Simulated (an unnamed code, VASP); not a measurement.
# BaO: VASP beside the unnamed code

```
Ba O
1.0
     0.00000    2.75000    2.75000
     2.75000    0.00000    2.75000
     2.75000    2.75000    0.00000
Ba O
1 1
Direct
  0.00000 0.00000 0.00000
  0.49818 0.49818 0.50182
```

Alike in both runs: task single point; functional PBEsol; k mesh 10 × 10 × 10; occupations gaussian, width 0.02 eV; no spin polarisation.

```csv
,VASP,unnamed code
version,VASP 6.6.1,unnamed code
potentials or method,"VASP PAW PBE potentials, release 64 (Ba_sv, O)","scalar-relativistic, plane waves, PAW"
plane-wave cutoff (eV),600,600
valence electrons in the cell,16,16
```

|  | VASP | unnamed code | unnamed code less VASP |
| --- | --- | --- | --- |
| rms of the force components (eV/Å) | 0.004 | 0.002 | -0.0021 |

VASP's potentials were made for PBE, not for PBEsol. Atom by atom the forces differ by 0.002 eV/Å (rms over components).

Neither program's run includes spin-orbit coupling.

Cost of the runs:

- unnamed code: 8.3 s of wall time on 2 threads of an Arm Neoverse N1, started by `dft run input.yaml --threads 2 --pin off --max-ram 4096MiB --backend cpu --events-out ev --progress --plain --runs-dir out`.

Each time is that of a single run on a shared host, so it is rough. A run may also have computed things that aren't shown. The unnamed code was a development build. These times show the scale of the cost.
